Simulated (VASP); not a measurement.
# BiSBr (Pnma) in VASP: single point with LDA

Aim: the single point of BiSBr with LDA.

Everything below comes from runs of VASP 6.6.1. Logs are shortened: lines on timing, memory, paths and dates and some standing lists are left out, and cuts for length are marked.

**1. The cell of the first run**

Symmetry: Pnma, No. 62, orthorhombic system. The conventional cell has a = 8.020 Å, b = 4.010 Å, c = 9.700 Å, α = 90.00°, β = 90.00°, γ = 90.00°. Bi (site symmetry m) has 4 S at 2.67 to 3.41 Å and 2 Br at 2.85 Å within 3.5 Å. Within 3.5 Å of S (site symmetry m) lie 4 Bi at 2.67 to 3.41 Å and 3 Br at 3.30 to 3.34 Å. Within 4.3 Å of Br (site symmetry m) lie 5 Bi at 2.85 to 4.11 Å and 6 S at 3.30 to 3.81 Å and 6 Br at 4.01 to 4.23 Å.

**2. Single point, LDA**

INCAR

```
SYSTEM = BiSBr
PREC = Accurate ; ENCUT = 500
EDIFF = 1E-6 ; ISMEAR = 0
SIGMA = 0.01 ; LREAL = .FALSE.
LASPH = .TRUE. ; NELM = 120
ALGO = Normal ; ISIF = 2
LWAVE = .FALSE. ; LCHARG = .FALSE.
NBANDS = 68 ; GGA_COMPAT = .FALSE.
```

KPOINTS

```
Automatic mesh
0
G
  2 4 2
  0 0 0
```

POSCAR

```
BiSBr
1.0
    8.0200000000      0.0000000000      0.0000000000
    0.0000000000      4.0100000000      0.0000000000
    0.0000000000      0.0000000000      9.7000000000
Bi S Br
4 4 4
Direct
    0.1380000000      0.2500000000      0.8650000000
    0.8620000000      0.7500000000      0.1350000000
    0.6380000000      0.2500000000      0.6350000000
    0.3620000000      0.7500000000      0.3650000000
    0.8000000000      0.2500000000      0.9600000000
    0.2000000000      0.7500000000      0.0400000000
    0.3000000000      0.2500000000      0.5400000000
    0.7000000000      0.7500000000      0.4600000000
    0.4800000000      0.2500000000      0.1800000000
    0.5200000000      0.7500000000      0.8200000000
    0.9800000000      0.2500000000      0.3200000000
    0.0200000000      0.7500000000      0.6800000000
```

Potentials or basis: VASP PAW LDA potentials, release 64 (Bi_d, S, Br).

Started as:

```
> cat potpaw_LDA.64/Bi_d/POTCAR potpaw_LDA.64/S/POTCAR potpaw_LDA.64/Br/POTCAR > POTCAR
> mpirun -np 1 vasp_std > vasp.out
```

OUTCAR:

```text
SYSTEM = BiSBr
   PREC = Accurate
   ENCUT = 500
   EDIFF = 1E-6
   ISMEAR = 0
   LREAL = .FALSE.
   LASPH = .TRUE.
   NELM = 120
   ISIF = 2

 ion  position               nearest neighbor table
   1  0.138  0.250  0.865-   6 2.67   6 2.67  12 2.85  12 2.85   5 2.86
   2  0.862  0.750  0.135-   5 2.67   5 2.67  11 2.85  11 2.85   6 2.86
   3  0.638  0.250  0.635-   8 2.67   8 2.67  10 2.85  10 2.85   7 2.86
   4  0.362  0.750  0.365-   7 2.67   7 2.67   9 2.85   9 2.85   8 2.86
   5  0.800  0.250  0.960-   2 2.67   2 2.67   1 2.86
   6  0.200  0.750  0.040-   1 2.67   1 2.67   2 2.86
   7  0.300  0.250  0.540-   4 2.67   4 2.67   3 2.86
   8  0.700  0.750  0.460-   3 2.67   3 2.67   4 2.86
   9  0.480  0.250  0.180-   4 2.85   4 2.85
  10  0.520  0.750  0.820-   3 2.85   3 2.85
  11  0.980  0.250  0.320-   2 2.85   2 2.85
  12  0.020  0.750  0.680-   1 2.85   1 2.85

  LATTYP: Found a simple orthorhombic cell.
 ALAT       =     4.0100000000
 B/A-ratio  =     2.0000000000
 C/A-ratio  =     2.4189526185

  Lattice vectors:

 A1 = (   0.0000000000,  -4.0100000000,   0.0000000000)
 A2 = (   8.0200000000,   0.0000000000,   0.0000000000)
 A3 = (   0.0000000000,   0.0000000000,   9.7000000000)

Analysis of symmetry for initial positions (statically):
=====================================================================
 Subroutine PRICEL returns:
 Original cell was already a primitive cell.

 Routine SETGRP: Setting up the symmetry group for a
 simple orthorhombic supercell.

 Subroutine GETGRP returns: Found  8 space group operations
 (whereof  2 operations were pure point group operations)
 out of a pool of  8 trial point group operations.

The static configuration has the point symmetry S_2 .
 The point group associated with its full space group is D_2h.

Analysis of symmetry for dynamics (positions and initial velocities):
=====================================================================
 Subroutine PRICEL returns:
 Original cell was already a primitive cell.

 Routine SETGRP: Setting up the symmetry group for a
 simple orthorhombic supercell.

 Subroutine GETGRP returns: Found  8 space group operations
 (whereof  2 operations were pure point group operations)
 out of a pool of  8 trial point group operations.

The dynamic configuration has the point symmetry S_2 .
 The point group associated with its full space group is D_2h.

 Subroutine INISYM returns: Found  8 space group operations
 (whereof  2 operations are pure point group operations),
 and found     1 'primitive' translations

----------------------------------------------------------------------------------------

                                     Primitive cell

  volume of cell :     311.9539

  direct lattice vectors                    reciprocal lattice vectors
     8.020000000  0.000000000  0.000000000     0.124688279  0.000000000  0.000000000
     0.000000000  4.010000000  0.000000000     0.000000000  0.249376559  0.000000000
     0.000000000  0.000000000  9.700000000     0.000000000  0.000000000  0.103092784

  length of vectors
     8.020000000  4.010000000  9.700000000     0.124688279  0.249376559  0.103092784

  position of ions in fractional coordinates (direct lattice)
     0.138000000  0.250000000  0.865000000
     0.862000000  0.750000000  0.135000000
     0.638000000  0.250000000  0.635000000
     0.362000000  0.750000000  0.365000000
     0.800000000  0.250000000  0.960000000
     0.200000000  0.750000000  0.040000000
     0.300000000  0.250000000  0.540000000
     0.700000000  0.750000000  0.460000000
     0.480000000  0.250000000  0.180000000
     0.520000000  0.750000000  0.820000000
     0.980000000  0.250000000  0.320000000
     0.020000000  0.750000000  0.680000000

  ion indices of the primitive-cell ions
   primitive index   ion index
                 1           1
                 2           2
                 3           3
                 4           4
                 5           5
                 6           6
                 7           7
                 8           8
                 9           9
                10          10
                11          11
                12          12

----------------------------------------------------------------------------------------

 KPOINTS: Automatic mesh

Automatic generation of k-mesh.
 Grid dimensions read from file:
 generate k-points for:    2    4    2

 Generating k-lattice:

  Cartesian coordinates                     Fractional coordinates (reciprocal lattice)
     0.062344140  0.000000000  0.000000000     0.500000000  0.000000000  0.000000000
     0.000000000  0.062344140  0.000000000     0.000000000  0.250000000  0.000000000
     0.000000000  0.000000000  0.051546392     0.000000000  0.000000000  0.500000000

  Length of vectors
     0.062344140  0.062344140  0.051546392

  Shift w.r.t. Gamma in fractional coordinates (k-lattice)
     0.000000000  0.000000000  0.000000000

 Subroutine IBZKPT returns following result:
 ===========================================

 Found     12 irreducible k-points:

 Following reciprocal coordinates:
            Coordinates               Weight
  0.000000  0.000000  0.000000      1.000000
  0.500000  0.000000  0.000000      1.000000
  0.000000  0.250000  0.000000      2.000000
  0.500000  0.250000  0.000000      2.000000
  0.000000  0.500000  0.000000      1.000000
  0.500000  0.500000  0.000000      1.000000
  0.000000  0.000000  0.500000      1.000000
  0.500000  0.000000  0.500000      1.000000
  0.000000  0.250000  0.500000      2.000000
  0.500000  0.250000  0.500000      2.000000
  0.000000  0.500000  0.500000      1.000000
  0.500000  0.500000  0.500000      1.000000
   k-points           NKPTS =     12   k-points in BZ     NKDIM =     12   number of bands    NBANDS=     68
   number of dos      NEDOS =    301   number of ions     NIONS =     12
   total plane-waves  NPLWV = 129600
   dimension x,y,z NGX =    60 NGY =   30 NGZ =   72
   dimension x,y,z NGXF=   120 NGYF=   60 NGZF=  144
   ions per type =               4   4   4
   NGX,Y,Z   is equivalent  to a cutoff of  12.44, 12.44, 12.34 a.u.
   NGXF,Y,Z  is equivalent  to a cutoff of  24.87, 24.87, 24.68 a.u.
 SYSTEM =  BiSBr
   PREC   = accura    normal or accurate (medium, high low for compatibility)
   ISTART =      0    job   : 0-new  1-cont  2-samecut
   ICHARG =      2    charge: 1-file 2-atom 10-const
   ISPIN  =      1    spin polarized calculation?
   LNONCOLLINEAR =      F non collinear calculations
   LSORBIT =      F    spin-orbit coupling
   LASPH  =      T    aspherical Exc in radial PAW
   ENCUT  =  500.0 eV  36.75 Ry    6.06 a.u.  14.62  7.31 17.69*2*pi/ulx,y,z
   NELM   =    120;   NELMIN=  2; NELMDL= -5     # of ELM steps
   EDIFF  = 0.1E-05   stopping-criterion for ELM
   LREAL  =      F    real-space projection
   EDIFFG = 0.1E-04   stopping-criterion for IOM
   NSW    =      0    number of steps for IOM
   IBRION =     -1    ionic relax: 0-MD 1-quasi-New 2-CG
   NFREE  =      0    steps in history (QN), initial steepest desc. (CG)
   ISIF   =      2    stress and relaxation
   ISYM   =      2    0-nonsym 1-usesym 2-fastsym
   POTIM  = 0.5000    time-step for ionic-motion
   TEBEG  =    0.0;   TEEND  =   0.0 temperature during run
   PSTRESS=    0.0 pullay stress
   NELECT =     112.0000    total number of electrons
   NUPDOWN=      -1.0000    fix difference up-down
   EMIN   =  10.00;   EMAX   =-10.00  energy-range for DOS
   EFERMI =   0.00;   METHOD = LEGACY
   ISMEAR =     0;   SIGMA  =   0.01  broadening in eV -4-tet -1-fermi 0-gaus
   EFERMI_NEDOS =   21; number of points for ismear=-14 and -15
   IALGO  =     38    algorithm
   IMIX   =      4    mixing-type and parameters
     AMIX     =   0.40;   BMIX     =  1.00
     AMIX_MAG =   1.60;   BMIX_MAG =  1.00
  volume/ion in A,a.u.               =      26.00       175.43
  Fermi-wavevector in a.u.,A,eV,Ry     =   1.163547  2.198785 18.420141  1.353842
  Thomas-Fermi vector in A             =   2.300096
   LORBIT       =      0    0 simple, 1 ext, 2 COOP (PROOUT), +10 PAW based schemes
   GGA     = CA    functional components
   LHFCALC =     F    Hartree Fock is set to
   AEXX    =    0.0000 exact exchange contribution
   IVDW    =     0    specifies the selected vdW correction
   LEPSILON=     F    determine dielectric tensor
   LRPA    =     F    only Hartree local field effects (RPA)
 non-spin polarized calculation
 Gauss-broadening in eV      SIGMA  =   0.01
  energy-cutoff  :      500.00
  volume of cell :      311.95
 maximum number of plane-waves:      7972
 NGX is ok and might be reduce to    60

 number of electron     111.9999990 magnetization

 Free energy of the ion-electron system (eV)
  ---------------------------------------------------
  ext. energy  EPLUGINS =         0.00000000
  ---------------------------------------------------
  free energy    TOTEN  =       -50.64345503 eV

  energy without entropy =      -50.64345503  energy(sigma->0) =      -50.64345503

 E-fermi :   4.4176     XC(G=0):  -9.9226

 val. band max:        4.3593779876   @ k =   0.0000   0.2500   0.0000
 cond. band min:       5.4637046822   @ k =   0.0000   0.0000   0.0000
 fundamental gap:      1.1043266946
 Fermi energy:         4.4175951149

 k-point     1 :       0.0000    0.0000    0.0000
  band No.  band energies     occupation
      1     -18.2441      2.00000
      2     -18.2429      2.00000
      3     -18.2248      2.00000
      4     -18.2230      2.00000
      5     -18.2144      2.00000
      6     -18.2135      2.00000
[... 60 lines left out ...]
     67       8.2420      0.00000
     68       8.4227      0.00000
[... 779 lines left out ...]
     67       9.1785      0.00000
     68       9.1785      0.00000

------------------------ aborting loop because EDIFF is reached ----------------------------------------

  FORCE on cell =-STRESS in cart. coord.  units (eV):
  Direction    XX          YY          ZZ          XY          YZ          ZX
  --------------------------------------------------------------------------------------
  -------------------------------------------------------------------------------------
  Total       -8.8281547      8.7046675      5.9410205      0.0000000      0.0000000      0.0000000
  in kB      -45.3408904     44.7066673     30.5127366      0.0000000      0.0000000      0.0000000
  external PRESSURE =       9.9595045 kB  Pullay stress =       0.0000000 kB

 VOLUME and BASIS-vectors are now :
 -----------------------------------------------------------------------------
  energy-cutoff  :      500.00
  volume of cell :      311.95
      direct lattice vectors                 reciprocal lattice vectors
     8.020000000  0.000000000  0.000000000     0.124688279  0.000000000  0.000000000
     0.000000000  4.010000000  0.000000000     0.000000000  0.249376559  0.000000000
     0.000000000  0.000000000  9.700000000     0.000000000  0.000000000  0.103092784

 POSITION                                       TOTAL-FORCE (eV/Angst)
 -----------------------------------------------------------------------------------
      1.10676      1.00250      8.39050        -0.278029     -0.000000      0.426605
      6.91324      3.00750      1.30950         0.278029     -0.000000     -0.426605
      5.11676      1.00250      6.15950        -0.278029      0.000000     -0.426605
      2.90324      3.00750      3.54050         0.278029      0.000000      0.426605
      6.41600      1.00250      9.31200         1.304612      0.000000     -0.782718
      1.60400      3.00750      0.38800        -1.304612      0.000000      0.782718
      2.40600      1.00250      5.23800         1.304612      0.000000      0.782718
      5.61400      3.00750      4.46200        -1.304612      0.000000     -0.782718
      3.84960      1.00250      1.74600         0.825071      0.000000     -0.559815
      4.17040      3.00750      7.95400        -0.825071      0.000000      0.559815
      7.85960      1.00250      3.10400         0.825071      0.000000      0.559815
      0.16040      3.00750      6.59600        -0.825071      0.000000     -0.559815
 -----------------------------------------------------------------------------------
    total drift:                                0.000000      0.000000     -0.000000

  FREE ENERGIE OF THE ION-ELECTRON SYSTEM (eV)
  ---------------------------------------------------
  free  energy   TOTEN  =       -50.6434550335 eV

  energy  without entropy=      -50.6434550335  energy(sigma->0) =      -50.64345503
```

It took 4.2 min on 1 thread of Intel Xeon (Emerald Rapids), shared host; peak memory 0.37 GiB.

Results:

```
Free energy            : -50.6435 eV
Pressure               : 1.0 GPa
Largest force          : 1.521 eV/Å
Band gap on the k mesh : 1.10 eV (least direct gap 1.22 eV)
```

Forces in eV/Å, atoms in the order of the input:
```
Bi  -0.278  0.000  0.427
Bi   0.278  0.000 -0.427
Bi  -0.278  0.000 -0.427
Bi   0.278  0.000  0.427
S    1.305  0.000 -0.783
S   -1.305  0.000  0.783
S    1.305  0.000  0.783
S   -1.305  0.000 -0.783
Br   0.825  0.000 -0.560
Br  -0.825  0.000  0.560
Br   0.825  0.000  0.560
Br  -0.825  0.000 -0.560
```

Stress tensor (GPa, compression positive):
```
-4.53  0.00  0.00
 0.00  4.47  0.00
 0.00  0.00  3.05
```

Caveat: the stress differs along the axes, from -5 to 4 GPa; spin-orbit coupling is left out, which moves the levels of the heavy elements; forces of over 1 eV/Å act on the atoms, so gaps and moduli don't describe the material at rest.
